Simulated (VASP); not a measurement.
# Si2Sn (Cmcm) in VASP: single point with PBE

Aim: the single point of Si2Sn with PBE.

Everything below comes from runs of VASP 6.6.1. Logs are shortened: lines on timing, memory, paths and dates and some standing lists are left out, and cuts for length are marked.

## (1) The cell of the first run

The structure is orthorhombic, space group Cmcm (No. 63). The conventional cell has a = 5.714 Å, b = 7.832 Å, c = 6.007 Å, α = 90.00°, β = 90.00°, γ = 90.00°. Si (site symmetry m) has 2 Si at 2.35 to 2.38 Å and 3 Sn at 2.73 to 3.11 Å within 3.2 Å. Sn (site symmetry m2m) has 12 Si at 2.73 to 3.88 Å and 2 Sn at 3.35 Å within 3.9 Å.

The cell was generated, and may not be a known phase.

## (2) Single point, PBE

Input file INCAR:

```
SYSTEM = Si2Sn
PREC = Accurate
ENCUT = 500
EDIFF = 1E-6
ISMEAR = 0
SIGMA = 0.2
LREAL = .FALSE.
LASPH = .TRUE.
NELM = 120
ALGO = Normal
ISIF = 2
LWAVE = .FALSE.
LCHARG = .FALSE.
GGA = PE
NBANDS = 31
GGA_COMPAT = .FALSE.
```

Input file KPOINTS:

```
Automatic mesh
0
G
  4 4 3
  0 0 0
```

Input file POSCAR:

```
Si2Sn
1.0
    2.8568285050     -3.9160321865      0.0000000000
    2.8568285050      3.9160321865      0.0000000000
    0.0000000000      0.0000000000      6.0070041376
Si Sn
4 2
Direct
    0.6458690576      0.3541309424      0.5545844029
    0.3541309424      0.6458690576      0.0545844029
    0.6458690576      0.3541309424      0.9454155971
    0.3541309424      0.6458690576      0.4454155971
    0.9047995023      0.0952004977      0.2500000000
    0.0952004977      0.9047995023      0.7500000000
```

Potentials or basis: VASP PAW PBE potentials, release 64 (Si, Sn_d).

Launch:

```sh
cat potpaw_PBE.64/Si/POTCAR potpaw_PBE.64/Sn_d/POTCAR > POTCAR
mpirun -np 1 vasp_std > vasp.out
```

OUTCAR:

```text
SYSTEM = Si2Sn
   PREC = Accurate
   ENCUT = 500
   EDIFF = 1E-6
   ISMEAR = 0
   LREAL = .FALSE.
   LASPH = .TRUE.
   NELM = 120
   ISIF = 2
   GGA = PE

 ion  position               nearest neighbor table
   1  0.646  0.354  0.555-   3 2.35   4 2.38   5 2.73   6 3.11   6 3.11
   2  0.354  0.646  0.055-   4 2.35   3 2.38   6 2.73   5 3.11   5 3.11
   3  0.646  0.354  0.945-   1 2.35   2 2.38   5 2.73   6 3.11   6 3.11
   4  0.354  0.646  0.445-   2 2.35   1 2.38   6 2.73   5 3.11   5 3.11
   5  0.905  0.095  0.250-   1 2.73   3 2.73   2 3.11   4 3.11   2 3.11   4 3.11   6 3.35   6 3.35

   6  0.095  0.905  0.750-   2 2.73   4 2.73   1 3.11   3 3.11   1 3.11   3 3.11   5 3.35   5 3.35

  LATTYP: Found a base centered orthorhombic cell.
 ALAT       =     5.7136570100
 B/A-ratio  =     1.3707620810
 C/A-ratio  =     1.0513413961

  Lattice vectors:

 A1 = (   2.8568285050,  -3.9160321865,   0.0000000000)
 A2 = (   2.8568285050,   3.9160321865,   0.0000000000)
 A3 = (   0.0000000000,   0.0000000000,   6.0070041376)

Analysis of symmetry for initial positions (statically):
=====================================================================
 Subroutine PRICEL returns:
 Original cell was already a primitive cell.

 Routine SETGRP: Setting up the symmetry group for a
 base centered orthorhombic supercell.

 Subroutine GETGRP returns: Found  8 space group operations
 (whereof  4 operations were pure point group operations)
 out of a pool of  8 trial point group operations.

The static configuration has the point symmetry C_2h.
 The point group associated with its full space group is D_2h.

Analysis of symmetry for dynamics (positions and initial velocities):
=====================================================================
 Subroutine PRICEL returns:
 Original cell was already a primitive cell.

 Routine SETGRP: Setting up the symmetry group for a
 base centered orthorhombic supercell.

 Subroutine GETGRP returns: Found  8 space group operations
 (whereof  4 operations were pure point group operations)
 out of a pool of  8 trial point group operations.

The dynamic configuration has the point symmetry C_2h.
 The point group associated with its full space group is D_2h.

 Subroutine INISYM returns: Found  8 space group operations
 (whereof  4 operations are pure point group operations),
 and found     1 'primitive' translations

----------------------------------------------------------------------------------------

                                     Primitive cell

  volume of cell :     134.4059

  direct lattice vectors                    reciprocal lattice vectors
     2.856828505 -3.916032186  0.000000000     0.175019256 -0.127680258  0.000000000
     2.856828505  3.916032186  0.000000000     0.175019256  0.127680258  0.000000000
     0.000000000  0.000000000  6.007004138     0.000000000  0.000000000  0.166472334

  length of vectors
     4.847347439  4.847347439  6.007004138     0.216642536  0.216642536  0.166472334

  position of ions in fractional coordinates (direct lattice)
     0.645869058  0.354130942  0.554584403
     0.354130942  0.645869058  0.054584403
     0.645869058  0.354130942  0.945415597
     0.354130942  0.645869058  0.445415597
     0.904799502  0.095200498  0.250000000
     0.095200498  0.904799502  0.750000000

  ion indices of the primitive-cell ions
   primitive index   ion index
                 1           1
                 2           2
                 3           3
                 4           4
                 5           5
                 6           6

----------------------------------------------------------------------------------------

 KPOINTS: Automatic mesh

Automatic generation of k-mesh.
 Grid dimensions read from file:
 generate k-points for:    4    4    3

 Generating k-lattice:

  Cartesian coordinates                     Fractional coordinates (reciprocal lattice)
     0.043754814 -0.031920065  0.000000000     0.250000000  0.000000000  0.000000000
     0.043754814  0.031920065  0.000000000     0.000000000  0.250000000  0.000000000
     0.000000000  0.000000000  0.055490778     0.000000000  0.000000000  0.333333333

  Length of vectors
     0.054160634  0.054160634  0.055490778

  Shift w.r.t. Gamma in fractional coordinates (k-lattice)
     0.000000000  0.000000000  0.000000000

 Subroutine IBZKPT returns following result:
 ===========================================

 Found     14 irreducible k-points:

 Following reciprocal coordinates:
            Coordinates               Weight
  0.000000  0.000000  0.000000      1.000000
  0.250000 -0.000000  0.000000      4.000000
  0.500000 -0.000000  0.000000      2.000000
  0.250000  0.250000  0.000000      2.000000
  0.500000  0.250000  0.000000      4.000000
 -0.250000  0.250000  0.000000      2.000000
  0.500000  0.500000  0.000000      1.000000
  0.000000  0.000000  0.333333      2.000000
  0.250000 -0.000000  0.333333      8.000000
  0.500000 -0.000000  0.333333      4.000000
  0.250000  0.250000  0.333333      4.000000
  0.500000  0.250000  0.333333      8.000000
 -0.250000  0.250000  0.333333      4.000000
  0.500000  0.500000  0.333333      2.000000
   k-points           NKPTS =     14   k-points in BZ     NKDIM =     14   number of bands    NBANDS=     31
   number of dos      NEDOS =    301   number of ions     NIONS =      6
   total plane-waves  NPLWV =  62208
   dimension x,y,z NGX =    36 NGY =   36 NGZ =   48
   dimension x,y,z NGXF=    72 NGYF=   72 NGZF=   96
   ions per type =               4   2
   NGX,Y,Z   is equivalent  to a cutoff of  12.35, 12.35, 13.28 a.u.
   NGXF,Y,Z  is equivalent  to a cutoff of  24.69, 24.69, 26.57 a.u.
 SYSTEM =  Si2Sn
   PREC   = accura    normal or accurate (medium, high low for compatibility)
   ISTART =      0    job   : 0-new  1-cont  2-samecut
   ICHARG =      2    charge: 1-file 2-atom 10-const
   ISPIN  =      1    spin polarized calculation?
   LNONCOLLINEAR =      F non collinear calculations
   LSORBIT =      F    spin-orbit coupling
   LASPH  =      T    aspherical Exc in radial PAW
   ENCUT  =  500.0 eV  36.75 Ry    6.06 a.u.   8.84  8.84 10.95*2*pi/ulx,y,z
   NELM   =    120;   NELMIN=  2; NELMDL= -5     # of ELM steps
   EDIFF  = 0.1E-05   stopping-criterion for ELM
   LREAL  =      F    real-space projection
   EDIFFG = 0.1E-04   stopping-criterion for IOM
   NSW    =      0    number of steps for IOM
   IBRION =     -1    ionic relax: 0-MD 1-quasi-New 2-CG
   NFREE  =      0    steps in history (QN), initial steepest desc. (CG)
   ISIF   =      2    stress and relaxation
   ISYM   =      2    0-nonsym 1-usesym 2-fastsym
   POTIM  = 0.5000    time-step for ionic-motion
   TEBEG  =    0.0;   TEEND  =   0.0 temperature during run
   PSTRESS=    0.0 pullay stress
   NELECT =      44.0000    total number of electrons
   NUPDOWN=      -1.0000    fix difference up-down
   EMIN   =  10.00;   EMAX   =-10.00  energy-range for DOS
   EFERMI =   0.00;   METHOD = LEGACY
   ISMEAR =     0;   SIGMA  =   0.20  broadening in eV -4-tet -1-fermi 0-gaus
   EFERMI_NEDOS =   21; number of points for ismear=-14 and -15
   IALGO  =     38    algorithm
   IMIX   =      4    mixing-type and parameters
     AMIX     =   0.40;   BMIX     =  1.00
     AMIX_MAG =   1.60;   BMIX_MAG =  1.00
  volume/ion in A,a.u.               =      22.40       151.17
  Fermi-wavevector in a.u.,A,eV,Ry     =   1.128287  2.132153 17.320648  1.273032
  Thomas-Fermi vector in A             =   2.264976
   LORBIT       =      0    0 simple, 1 ext, 2 COOP (PROOUT), +10 PAW based schemes
   GGA     = PE    functional components
   LHFCALC =     F    Hartree Fock is set to
   AEXX    =    0.0000 exact exchange contribution
   IVDW    =     0    specifies the selected vdW correction
   LEPSILON=     F    determine dielectric tensor
   LRPA    =     F    only Hartree local field effects (RPA)
 non-spin polarized calculation
 Gauss-broadening in eV      SIGMA  =   0.20
  energy-cutoff  :      500.00
  volume of cell :      134.41
 maximum number of plane-waves:      3436
   NGX = 17   NGY = 17   NGZ = 21

 number of electron      44.0000006 magnetization

 Free energy of the ion-electron system (eV)
  ---------------------------------------------------
  ext. energy  EPLUGINS =         0.00000000
  ---------------------------------------------------
  free energy    TOTEN  =       -26.94719058 eV

  energy without entropy =      -26.91033825  energy(sigma->0) =      -26.92876442

 E-fermi :   6.9257     XC(G=0):  -9.9151

 val. band max:        6.8738402705   @ k =   0.5000   0.2500   0.0000
 cond. band min:       6.9764042410   @ k =   0.5000   0.2500   0.0000
 fundamental gap:      0.1025639705
 Fermi energy:         6.9257333131

 k-point     1 :       0.0000    0.0000    0.0000
  band No.  band energies     occupation
      1     -14.4777      2.00000
      2     -14.4605      2.00000
      3     -14.4507      2.00000
      4     -14.4375      2.00000
      5     -14.4210      2.00000
      6     -14.4186      2.00000
[... 23 lines left out ...]
     30       9.9077      0.00000
     31      10.1393      0.00000

 k-point     2 :       0.2500   -0.0000    0.0000
  band No.  band energies     occupation
      1     -14.4781      2.00000
      2     -14.4603      2.00000
      3     -14.4522      2.00000
      4     -14.4366      2.00000
      5     -14.4208      2.00000
      6     -14.4168      2.00000
[... 23 lines left out ...]
     30      11.0746      0.00000
     31      11.4315      0.00000

 k-point     3 :       0.5000   -0.0000    0.0000
  band No.  band energies     occupation
      1     -14.4785      2.00000
      2     -14.4595      2.00000
      3     -14.4543      2.00000
      4     -14.4358      2.00000
      5     -14.4204      2.00000
      6     -14.4153      2.00000
[... 23 lines left out ...]
     30      11.9891      0.00000
     31      12.2539      0.00000

 k-point     4 :       0.2500    0.2500    0.0000
  band No.  band energies     occupation
      1     -14.4785      2.00000
      2     -14.4609      2.00000
      3     -14.4525      2.00000
      4     -14.4356      2.00000
      5     -14.4203      2.00000
      6     -14.4154      2.00000
[... 23 lines left out ...]
     30      10.7489      0.00000
     31      11.1229      0.00000

 k-point     5 :       0.5000    0.2500    0.0000
  band No.  band energies     occupation
      1     -14.4806      2.00000
      2     -14.4596      2.00000
      3     -14.4545      2.00000
      4     -14.4361      2.00000
      5     -14.4198      2.00000
      6     -14.4136      2.00000
[... 23 lines left out ...]
     30      12.1517      0.00000
     31      12.3111      0.00000
[... 202 lines left out ...]
     30      10.5307      0.00000
     31      10.8646      0.00000

 k-point    12 :       0.5000    0.2500    0.3333
  band No.  band energies     occupation
      1     -14.4813      2.00000
      2     -14.4735      2.00000
      3     -14.4469      2.00000
      4     -14.4374      2.00000
      5     -14.4332      2.00000
      6     -14.4296      2.00000
[... 23 lines left out ...]
     30      11.3886      0.00000
     31      11.9699      0.00000

 k-point    13 :      -0.2500    0.2500    0.3333
  band No.  band energies     occupation
      1     -14.4815      2.00000
      2     -14.4741      2.00000
      3     -14.4466      2.00000
      4     -14.4375      2.00000
      5     -14.4317      2.00000
      6     -14.4309      2.00000
[... 23 lines left out ...]
     30      11.5680      0.00000
     31      12.5089      0.00000

 k-point    14 :       0.5000    0.5000    0.3333
  band No.  band energies     occupation
      1     -14.4820      2.00000
      2     -14.4731      2.00000
      3     -14.4467      2.00000
      4     -14.4385      2.00000
      5     -14.4353      2.00000
      6     -14.4281      2.00000
[... 23 lines left out ...]
     30      11.9728      0.00000
     31      12.5445      0.00000

------------------------ aborting loop because EDIFF is reached ----------------------------------------

  FORCE on cell =-STRESS in cart. coord.  units (eV):
  Direction    XX          YY          ZZ          XY          YZ          ZX
  --------------------------------------------------------------------------------------
  -------------------------------------------------------------------------------------
  Total       -0.1469429      0.1226562     -0.0270822      0.0000000      0.0000000      0.0000000
  in kB       -1.7516233      1.4621160     -0.3228314      0.0000000      0.0000000      0.0000000
  external PRESSURE =      -0.2041129 kB  Pullay stress =       0.0000000 kB

 VOLUME and BASIS-vectors are now :
 -----------------------------------------------------------------------------
  energy-cutoff  :      500.00
  volume of cell :      134.41
      direct lattice vectors                 reciprocal lattice vectors
     2.856828505 -3.916032186  0.000000000     0.175019256 -0.127680258  0.000000000
     2.856828505  3.916032186  0.000000000     0.175019256  0.127680258  0.000000000
     0.000000000  0.000000000  6.007004138     0.000000000  0.000000000  0.166472334

 POSITION                                       TOTAL-FORCE (eV/Angst)
 -----------------------------------------------------------------------------------
      2.85683     -1.14246      3.33139         0.000000      0.035516      0.028633
      2.85683      1.14246      0.32789         0.000000     -0.035516      0.028633
      2.85683     -1.14246      5.67912         0.000000      0.035516     -0.028633
      2.85683      1.14246      2.67561         0.000000     -0.035516     -0.028633
      2.85683     -3.17042      1.50175         0.000000     -0.036629      0.000000
      2.85683      3.17042      4.50525         0.000000      0.036629     -0.000000
 -----------------------------------------------------------------------------------
    total drift:                                0.000000     -0.000000      0.000000

  FREE ENERGIE OF THE ION-ELECTRON SYSTEM (eV)
  ---------------------------------------------------
  free  energy   TOTEN  =       -26.9471905807 eV

  energy  without entropy=      -26.9103382530  energy(sigma->0) =      -26.92876442
```

Wall time 41 s (1 thread of Intel Xeon 8481C, shared host); peak memory 0.25 GiB.

Results:

```
Free energy            : -26.9472 eV
Pressure               : 0.0 GPa
Largest force          : 0.046 eV/Å
Band gap on the k mesh : zero (bands 22 and 23 overlap by 1.38 eV)
```

Forces in eV/Å, atoms in the order of the input:
```
Si   0.000  0.036  0.029
Si   0.000 -0.036  0.029
Si   0.000  0.036 -0.029
Si   0.000 -0.036 -0.029
Sn   0.000 -0.037  0.000
Sn   0.000  0.037  0.000
```

Caveat: spin-orbit coupling is left out, which moves the levels of the heavy elements.

The gap in the log of VASP goes by the Fermi energy; the results here count the filled bands.